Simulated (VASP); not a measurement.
# AlAs (Imm2) in VASP: further runs

The runs below take AlAs through single point, with PBE.

All numbers are computed with VASP 6.6.1; they aren't measurements. Logs are shortened: lines on timing, memory, paths and dates and some standing lists are left out, and cuts for length are marked.

**1. The cell of the first run**

It takes space group Imm2 (No. 44, orthorhombic). Conventional cell: a = 4.043 Å, b = 4.056 Å, c = 5.737 Å, α = 90.00°, β = 90.00°, γ = 90.00°. Within 3.3 Å of Al (site symmetry mm2) lie 4 As at 2.48 Å. As (site symmetry mm2) has 4 Al at 2.48 Å within 3.3 Å.

**2. Single point, PBE**

INCAR

```
SYSTEM = AlAs
PREC = Accurate ; ENCUT = 500
EDIFF = 1E-6 ; ISMEAR = 0
SIGMA = 0.1 ; LREAL = .FALSE.
LASPH = .TRUE. ; NELM = 120
ALGO = Normal ; ISIF = 2
LWAVE = .FALSE. ; LCHARG = .FALSE.
GGA = PE ; NBANDS = 16
GGA_COMPAT = .FALSE.
```

KPOINTS

```
regular mesh
0
G
  4 4 4
  0 0 0
```

POSCAR

```
AlAs
1.0
    4.0563329662      0.0000000000      0.0000000000
    0.0000000000      5.7365210943      0.0000000000
    0.0000000000      0.0000000000      4.0429532209
Al As
2 2
Direct
    0.0000000000      0.0000000000      0.0000000000
    0.5000000000      0.5000000000      0.5000000000
    0.0000000000      0.2500000000      0.5000000000
    0.5000000000      0.7500000000      0.0000000000
```

Potentials or basis: VASP PAW PBE potentials, release 64 (Al, As).

Command:

```bash
$ cat potpaw_PBE.64/Al/POTCAR potpaw_PBE.64/As/POTCAR > POTCAR
$ mpirun -np 1 vasp_std > vasp.out
```

OUTCAR:

```text
SYSTEM = AlAs
   PREC = Accurate
   ENCUT = 500
   EDIFF = 1E-6
   ISMEAR = 0
   LREAL = .FALSE.
   LASPH = .TRUE.
   NELM = 120
   ISIF = 2
   GGA = PE

 ion  position               nearest neighbor table
   1  0.000  0.000  0.000-   3 2.48   3 2.48   4 2.48   4 2.48
   2  0.500  0.500  0.500-   4 2.48   4 2.48   3 2.48   3 2.48
   3  0.000  0.250  0.500-   1 2.48   1 2.48   2 2.48   2 2.48
   4  0.500  0.750  0.000-   2 2.48   2 2.48   1 2.48   1 2.48

  LATTYP: Found a simple orthorhombic cell.
 ALAT       =     4.0429532209
 B/A-ratio  =     1.0033093990
 C/A-ratio  =     1.4188937593

  Lattice vectors:

 A1 = (   0.0000000000,   0.0000000000,   4.0429532209)
 A2 = (   4.0563329662,   0.0000000000,   0.0000000000)
 A3 = (   0.0000000000,   5.7365210943,   0.0000000000)

Analysis of symmetry for initial positions (statically):
=====================================================================
 Subroutine PRICEL returns following result:

  LATTYP: Found a body centered orthorhombic cell.
 ALAT       =     4.0429532209
 B/A-ratio  =     1.0033093990
 C/A-ratio  =     1.4188937593

  Lattice vectors:

 A1 = (  -2.0281664831,  -2.8682605471,  -2.0214766105)
 A2 = (   2.0281664831,  -2.8682605472,   2.0214766105)
 A3 = (  -2.0281664831,   2.8682605472,   2.0214766105)

   2 primitive cells build up your supercell.

 Routine SETGRP: Setting up the symmetry group for a
 simple orthorhombic supercell.

 Subroutine GETGRP returns: Found  4 space group operations
 (whereof  4 operations were pure point group operations)
 out of a pool of  8 trial point group operations.

The static configuration has the point symmetry C_2v.

Analysis of symmetry for dynamics (positions and initial velocities):
=====================================================================
 Subroutine PRICEL returns following result:

  LATTYP: Found a body centered orthorhombic cell.
 ALAT       =     4.0429532209
 B/A-ratio  =     1.0033093990
 C/A-ratio  =     1.4188937593

  Lattice vectors:

 A1 = (  -2.0281664831,  -2.8682605471,  -2.0214766105)
 A2 = (   2.0281664831,  -2.8682605472,   2.0214766105)
 A3 = (  -2.0281664831,   2.8682605472,   2.0214766105)

   2 primitive cells build up your supercell.

 Routine SETGRP: Setting up the symmetry group for a
 simple orthorhombic supercell.

 Subroutine GETGRP returns: Found  4 space group operations
 (whereof  4 operations were pure point group operations)
 out of a pool of  8 trial point group operations.

The dynamic configuration has the point symmetry C_2v.

 Subroutine INISYM returns: Found  4 space group operations
 (whereof  4 operations are pure point group operations),
 and found     2 'primitive' translations

----------------------------------------------------------------------------------------

                                     Primitive cell

  volume of cell :      47.0382

  direct lattice vectors                    reciprocal lattice vectors
    -2.028166483 -2.868260547 -2.021476610    -0.246528085 -0.174321681  0.000000000
     2.028166483 -2.868260547  2.021476610    -0.000000000 -0.174321681  0.247343945
    -2.028166483  2.868260547  2.021476610    -0.246528085  0.000000000  0.247343945

  length of vectors
     4.052992171  4.052992171  4.052992171     0.301934008  0.302600522  0.349220738

  position of ions in fractional coordinates (direct lattice)
     0.000000000  0.000000000  0.000000000
     0.750000000  0.250000000  0.500000000

  ion indices of the primitive-cell ions
   primitive index   ion index
                 1           1
                 2           3

----------------------------------------------------------------------------------------

 KPOINTS: regular mesh

Automatic generation of k-mesh.
 Grid dimensions read from file:
 generate k-points for:    4    4    4

 Generating k-lattice:

  Cartesian coordinates                     Fractional coordinates (reciprocal lattice)
     0.061632021  0.000000000  0.000000000     0.250000000  0.000000000  0.000000000
     0.000000000  0.043580420  0.000000000     0.000000000  0.250000000  0.000000000
     0.000000000  0.000000000  0.061835986     0.000000000  0.000000000  0.250000000

  Length of vectors
     0.061632021  0.043580420  0.061835986

  Shift w.r.t. Gamma in fractional coordinates (k-lattice)
     0.000000000  0.000000000  0.000000000

 Subroutine IBZKPT returns following result:
 ===========================================

 Found     27 irreducible k-points:

 Following reciprocal coordinates:
            Coordinates               Weight
  0.000000  0.000000  0.000000      1.000000
  0.250000  0.000000  0.000000      2.000000
  0.500000  0.000000  0.000000      1.000000
  0.000000  0.250000  0.000000      2.000000
  0.250000  0.250000  0.000000      4.000000
  0.500000  0.250000  0.000000      2.000000
[... 16 lines left out ...]
  0.250000  0.250000  0.500000      4.000000
  0.500000  0.250000  0.500000      2.000000
 [... further k-points ...]
   k-points           NKPTS =     27   k-points in BZ     NKDIM =     27   number of bands    NBANDS=     16
   number of dos      NEDOS =    301   number of ions     NIONS =      4
   total plane-waves  NPLWV =  37800
   dimension x,y,z NGX =    30 NGY =   42 NGZ =   30
   dimension x,y,z NGXF=    60 NGYF=   84 NGZF=   60
   ions per type =               2   2
   NGX,Y,Z   is equivalent  to a cutoff of  12.30, 12.17, 12.34 a.u.
   NGXF,Y,Z  is equivalent  to a cutoff of  24.59, 24.34, 24.67 a.u.
 SYSTEM =  AlAs
   PREC   = accura    normal or accurate (medium, high low for compatibility)
   ISTART =      0    job   : 0-new  1-cont  2-samecut
   ICHARG =      2    charge: 1-file 2-atom 10-const
   ISPIN  =      1    spin polarized calculation?
   LNONCOLLINEAR =      F non collinear calculations
   LSORBIT =      F    spin-orbit coupling
   LASPH  =      T    aspherical Exc in radial PAW
   ENCUT  =  500.0 eV  36.75 Ry    6.06 a.u.   7.40 10.46  7.37*2*pi/ulx,y,z
   NELM   =    120;   NELMIN=  2; NELMDL= -5     # of ELM steps
   EDIFF  = 0.1E-05   stopping-criterion for ELM
   LREAL  =      F    real-space projection
   EDIFFG = 0.1E-04   stopping-criterion for IOM
   NSW    =      0    number of steps for IOM
   IBRION =     -1    ionic relax: 0-MD 1-quasi-New 2-CG
   NFREE  =      0    steps in history (QN), initial steepest desc. (CG)
   ISIF   =      2    stress and relaxation
   ISYM   =      2    0-nonsym 1-usesym 2-fastsym
   POTIM  = 0.5000    time-step for ionic-motion
   TEBEG  =    0.0;   TEEND  =   0.0 temperature during run
   PSTRESS=    0.0 pullay stress
   NELECT =      16.0000    total number of electrons
   NUPDOWN=      -1.0000    fix difference up-down
   EMIN   =  10.00;   EMAX   =-10.00  energy-range for DOS
   EFERMI =   0.00;   METHOD = LEGACY
   ISMEAR =     0;   SIGMA  =   0.10  broadening in eV -4-tet -1-fermi 0-gaus
   EFERMI_NEDOS =   21; number of points for ismear=-14 and -15
   IALGO  =     38    algorithm
   IMIX   =      4    mixing-type and parameters
     AMIX     =   0.40;   BMIX     =  1.00
     AMIX_MAG =   1.60;   BMIX_MAG =  1.00
  volume/ion in A,a.u.               =      23.52       158.71
  Fermi-wavevector in a.u.,A,eV,Ry     =   0.907029  1.714036 11.193536  0.822702
  Thomas-Fermi vector in A             =   2.030788
   LORBIT       =      0    0 simple, 1 ext, 2 COOP (PROOUT), +10 PAW based schemes
   GGA     = PE    functional components
   LHFCALC =     F    Hartree Fock is set to
   AEXX    =    0.0000 exact exchange contribution
   IVDW    =     0    specifies the selected vdW correction
   LEPSILON=     F    determine dielectric tensor
   LRPA    =     F    only Hartree local field effects (RPA)
 non-spin polarized calculation
 Gauss-broadening in eV      SIGMA  =   0.10
  energy-cutoff  :      500.00
  volume of cell :       94.08
 maximum number of plane-waves:      2421
 NGX is ok and might be reduce to    30
   NGX = 15   NGY = 21   NGZ = 15

 number of electron      16.0000001 magnetization

 Free energy of the ion-electron system (eV)
  ---------------------------------------------------
  ext. energy  EPLUGINS =         0.00000000
  ---------------------------------------------------
  free energy    TOTEN  =       -18.69993431 eV

  energy without entropy =      -18.69993431  energy(sigma->0) =      -18.69993431

 E-fermi :   4.0701     XC(G=0):  -8.8933

 val. band max:        3.6056284242   @ k =   0.0000   0.0000   0.0000
 cond. band min:       5.0826864834   @ k =   0.5000   0.0000   0.5000
 fundamental gap:      1.4770580592
 Fermi energy:         4.0700991552

 k-point     1 :       0.0000    0.0000    0.0000
  band No.  band energies     occupation
      1      -8.0673      2.00000
      2      -6.2128      2.00000
      3      -1.7242      2.00000
      4       1.4930      2.00000
      5       1.5225      2.00000
      6       3.5903      2.00000
[... 8 lines left out ...]
     15      12.2682      0.00000
     16      12.5209      0.00000

 k-point     2 :       0.2500    0.0000    0.0000
  band No.  band energies     occupation
      1      -7.6897      2.00000
      2      -6.2446      2.00000
      3      -1.4832      2.00000
      4       0.3221      2.00000
      5       1.1664      2.00000
      6       1.8783      2.00000
[... 8 lines left out ...]
     15      11.0749      0.00000
     16      11.6096      0.00000

 k-point     3 :       0.5000    0.0000    0.0000
  band No.  band energies     occupation
      1      -6.8044      2.00000
      2      -6.8044      2.00000
      3      -0.8648      2.00000
      4      -0.8648      2.00000
      5       0.8268      2.00000
      6       0.8268      2.00000
[... 8 lines left out ...]
     15       9.7451      0.00000
     16       9.7451      0.00000
[... 362 lines left out ...]
 k-point    23 :       0.2500    0.2500    0.5000
  band No.  band energies     occupation
      1      -6.5039      2.00000
      2      -6.5039      2.00000
      3      -1.3457      2.00000
      4      -1.3457      2.00000
      5       0.9684      2.00000
      6       0.9684      2.00000
[... 8 lines left out ...]
     15      10.4076      0.00000
     16      10.4076      0.00000

 k-point    24 :       0.5000    0.2500    0.5000
  band No.  band energies     occupation
      1      -6.1942      2.00000
      2      -6.1942      2.00000
      3      -1.5757      2.00000
      4      -1.5757      2.00000
      5       1.0066      2.00000
      6       1.0066      2.00000
[... 8 lines left out ...]
     15      12.2076      0.00000
     16      12.2076      0.00000

 [... further k-points ...]
[... 5 lines left out ...]
  --------------------------------------------------------------------------------------
  -------------------------------------------------------------------------------------
  Total        0.1432057     -0.2358268      0.4235939      0.0000000      0.0000000      0.0000000
  in kB        2.4388780     -4.0162698      7.2140535      0.0000000      0.0000000      0.0000000
  external PRESSURE =       1.8788872 kB  Pullay stress =       0.0000000 kB

 VOLUME and BASIS-vectors are now :
 -----------------------------------------------------------------------------
  energy-cutoff  :      500.00
  volume of cell :       94.08
      direct lattice vectors                 reciprocal lattice vectors
     4.056332966  0.000000000  0.000000000     0.246528085  0.000000000  0.000000000
     0.000000000  5.736521094  0.000000000     0.000000000  0.174321681  0.000000000
     0.000000000  0.000000000  4.042953221     0.000000000  0.000000000  0.247343945

 POSITION                                       TOTAL-FORCE (eV/Angst)
 -----------------------------------------------------------------------------------
      0.00000      0.00000      0.00000        -0.000000     -0.023051     -0.000000
      2.02817      2.86826      2.02148        -0.000000     -0.023051     -0.000000
      0.00000      1.43413      2.02148        -0.000000      0.023051     -0.000000
      2.02817      4.30239      0.00000         0.000000      0.023051      0.000000
 -----------------------------------------------------------------------------------
    total drift:                                0.000000     -0.000126      0.000000

  FREE ENERGIE OF THE ION-ELECTRON SYSTEM (eV)
  ---------------------------------------------------
  free  energy   TOTEN  =       -18.6999343063 eV

  energy  without entropy=      -18.6999343063  energy(sigma->0) =      -18.69993431
```

Run time: 58 s. Hardware: 1 thread of Intel Xeon 8259CL, shared host; peak memory 0.2 GiB.

Results:

| Property | Result |
| --- | --- |
| Free energy | -18.6999 eV |
| Pressure | 0.2 GPa |
| Largest force | 0.023 eV/Å |
| Band gap on the k mesh | 1.48 eV |

Forces on the atoms (eV/Å):
```
Al   0.000 -0.023  0.000
Al   0.000 -0.023  0.000
As   0.000  0.023  0.000
As   0.000  0.023  0.000
```

Levels at points of the mesh, in eV from the valence-band top:
```
           k point  band 5  band 6  band 7  band 8  band 9  band 10  band 11  band 12
(0.00, 0.00, 0.00)   -2.08   -0.02   -0.01    0.00    1.48     1.76     2.28     4.18
(0.50, 0.00, 0.00)   -2.78   -2.78   -0.86   -0.86    3.33     3.33     5.64     5.64
(0.00, 0.50, 0.00)   -1.31   -1.31   -1.28   -1.28    2.56     2.56     3.67     3.67
(0.50, 0.50, 0.00)   -0.81   -0.81   -0.80   -0.80    2.00     2.00     4.62     4.62
(0.00, 0.00, 0.50)   -2.77   -2.77   -0.88   -0.88    3.31     3.31     5.61     5.61
(0.50, 0.00, 0.50)   -2.11   -2.11   -2.11   -2.11    1.48     1.48     2.27     2.27
(0.00, 0.50, 0.50)   -0.82   -0.82   -0.81   -0.81    1.98     1.98     4.62     4.62
(0.50, 0.50, 0.50)   -3.05   -3.05   -2.72   -2.72    4.29     4.29     5.43     5.43
```

A k mesh can miss the band edges.

**3. Single point, PBE**

INCAR

```
SYSTEM = AlAs
PREC     = Accurate       ! precision mode
ENCUT    = 500            ! plane-wave cutoff, eV
EDIFF    = 1E-6           ! SCF threshold, eV
ISMEAR   = 0              ! smearing method
SIGMA    = 0.02           ! smearing width, eV
LREAL    = .FALSE.        ! projectors in reciprocal space
LASPH    = .TRUE.         ! aspherical terms in the spheres
NELM     = 120            ! most SCF steps
ALGO     = Normal         ! electronic algorithm
ISIF     = 2              ! what is computed and relaxed
LWAVE    = .FALSE.        ! write WAVECAR
LCHARG   = .FALSE.        ! write CHGCAR
GGA      = PE             ! functional
NBANDS   = 16             ! bands
GGA_COMPAT= .FALSE.
```

KPOINTS

```
Automatic mesh
0
G
  8 6 8
  0 0 0
```

POSCAR

```
AlAs
1.0
    4.0563329662      0.0000000000      0.0000000000
    0.0000000000      5.7365210943      0.0000000000
    0.0000000000      0.0000000000      4.0474542022
Al As
2 2
Direct
    0.0000000000     -0.0001588908      0.0000000000
    0.5000000000      0.4998411092      0.5000000000
    0.0000000000      0.2501588908      0.5000000000
    0.5000000000      0.7501588908      0.0000000000
```

Potentials or basis: VASP PAW PBE potentials, release 64 (Al, As).

Command:

```bash
$ cat potpaw_PBE.64/Al/POTCAR potpaw_PBE.64/As/POTCAR > POTCAR
$ mpirun -np 1 vasp_std > vasp.out
```

Run time: 3 min. Hardware: 1 thread of Intel Xeon 8259CL, shared host; peak memory 0.27 GiB.

It converged, with:

```yaml
Free_energy: -18.7782 eV
Pressure: 0.0 GPa
Band_gap_on_the_k_mesh: 1.49 eV
```

Stress tensor (GPa, compression positive):
```
-0.05  0.00  0.00
 0.00 -0.02  0.00
 0.00  0.00  0.17
```

Levels at points of the mesh, in eV from the valence-band top:
| k point | band 4 | band 5 | band 6 | band 7 | band 8 | band 9 | band 10 | band 11 | band 12 | band 13 |
| --- | --- | --- | --- | --- | --- | --- | --- | --- | --- | --- |
| (0.00, 0.00, 0.00) | -2.11 | -2.08 | -0.02 | -0.01 | 0.00 | 1.49 | 1.75 | 2.29 | 4.20 | 4.21 |
| (0.50, 0.00, 0.00) | -4.47 | -2.77 | -2.77 | -0.86 | -0.86 | 3.33 | 3.33 | 5.63 | 5.63 | 5.80 |
| (0.00, 0.50, 0.00) | -3.20 | -1.31 | -1.31 | -1.28 | -1.28 | 2.57 | 2.57 | 3.68 | 3.68 | 6.66 |
| (0.50, 0.50, 0.00) | -5.42 | -0.81 | -0.81 | -0.80 | -0.80 | 2.00 | 2.00 | 4.64 | 4.64 | 4.66 |
| (0.00, 0.00, 0.50) | -4.47 | -2.77 | -2.77 | -0.88 | -0.88 | 3.31 | 3.31 | 5.61 | 5.61 | 5.79 |
| (0.50, 0.00, 0.50) | -5.31 | -2.10 | -2.10 | -2.10 | -2.10 | 1.49 | 1.49 | 2.28 | 2.28 | 10.02 |
| (0.00, 0.50, 0.50) | -5.42 | -0.82 | -0.82 | -0.81 | -0.81 | 1.98 | 1.98 | 4.64 | 4.64 | 4.64 |
| (0.50, 0.50, 0.50) | -5.00 | -3.05 | -3.05 | -2.71 | -2.71 | 4.30 | 4.30 | 5.43 | 5.43 | 5.55 |

A k mesh can miss the band edges.

**4. Single point, PBE**

INCAR

```
SYSTEM = AlAs
  PREC = Accurate
  ENCUT = 500
  EDIFF = 1E-6
  ISMEAR = 0
  SIGMA = 0.02
  LREAL = .False.
  LASPH = .True.
  NELM = 120
  ALGO = Normal
  ISIF = 2
  LWAVE = .False.
  LCHARG = .True.
  GGA = PE
  LELF = .True.
  LVHAR = .True.
  NBANDS = 16
  GGA_COMPAT = .False.
```

KPOINTS

```
regular mesh
0
Gamma
  8 6 8
  0 0 0
```

POSCAR

```
AlAs
1.0
    4.0563329662      0.0000000000      0.0000000000
    0.0000000000      5.7365210943      0.0000000000
    0.0000000000      0.0000000000      4.0429532209
Al As
2 2
Direct
    0.0000000000      0.0000000000      0.0000000000
    0.5000000000      0.5000000000      0.5000000000
    0.0000000000      0.2500000000      0.5000000000
    0.5000000000      0.7500000000      0.0000000000
```

Command:

```bash
$ cat potpaw_PBE.64/Al/POTCAR potpaw_PBE.64/As/POTCAR > POTCAR
$ mpirun -np 1 vasp_std > vasp.out
```

Run time: 2.6 min. Hardware: 1 thread of Intel Xeon 8259CL, shared host; peak memory 0.27 GiB.

The run converged. Its results:

```yaml
Free_energy: -18.7780 eV
Pressure: 0.1 GPa
Largest_force: 0.023 eV/Å
Band_gap_on_the_k_mesh: 1.49 eV
```

Forces in eV/Å, atoms in the order of the input:
```
Al   0.000 -0.023  0.000
Al   0.000 -0.023  0.000
As   0.000  0.023  0.000
As   0.000  0.023  0.000
```

Stress tensor (GPa, compression positive):
```
-0.09  0.00  0.00
 0.00  0.03  0.00
 0.00  0.00  0.38
```

Levels at points of the mesh, in eV from the valence-band top:
```tsv
k point	band 6	band 7	band 8	band 9	band 10	band 11
(0.00, 0.00, 0.00)	-0.01	-0.01	0.00	1.49	1.76	2.29
(0.50, 0.00, 0.00)	-2.77	-0.86	-0.86	3.34	3.34	5.64
(0.00, 0.50, 0.00)	-1.31	-1.28	-1.28	2.57	2.57	3.68
(0.50, 0.50, 0.00)	-0.81	-0.79	-0.79	2.01	2.01	4.63
(0.00, 0.00, 0.50)	-2.77	-0.88	-0.88	3.31	3.31	5.61
(0.50, 0.00, 0.50)	-2.10	-2.10	-2.10	1.49	1.49	2.28
(0.00, 0.50, 0.50)	-0.82	-0.81	-0.81	1.99	1.99	4.63
(0.50, 0.50, 0.50)	-3.05	-2.71	-2.71	4.30	4.30	5.43
```

**5. Overview**

```tsv
cell	k mesh	smearing	gap on the mesh (eV)	pressure (GPa)	largest force (eV/Å)
a = 4.056, b = 5.737, c = 4.043 Å, 4 atoms, atomic positions A	4 × 4 × 4	gaussian 0.1 eV	1.48	0.2	0.02
a = 4.056, b = 5.737, c = 4.047 Å, 4 atoms, atomic positions B	8 × 6 × 8	gaussian 0.02 eV	1.49	0.0	-
a = 4.056, b = 5.737, c = 4.043 Å, 4 atoms, atomic positions A	8 × 6 × 8	gaussian 0.02 eV	1.49	0.1	0.02
```

Alike in all rows: task single point; level PBE; potentials or basis VASP PAW PBE potentials, release 64 (Al, As); no spin polarisation; cutoff (eV) 500.

Absolute energies hang on the potentials; compare differences alone.
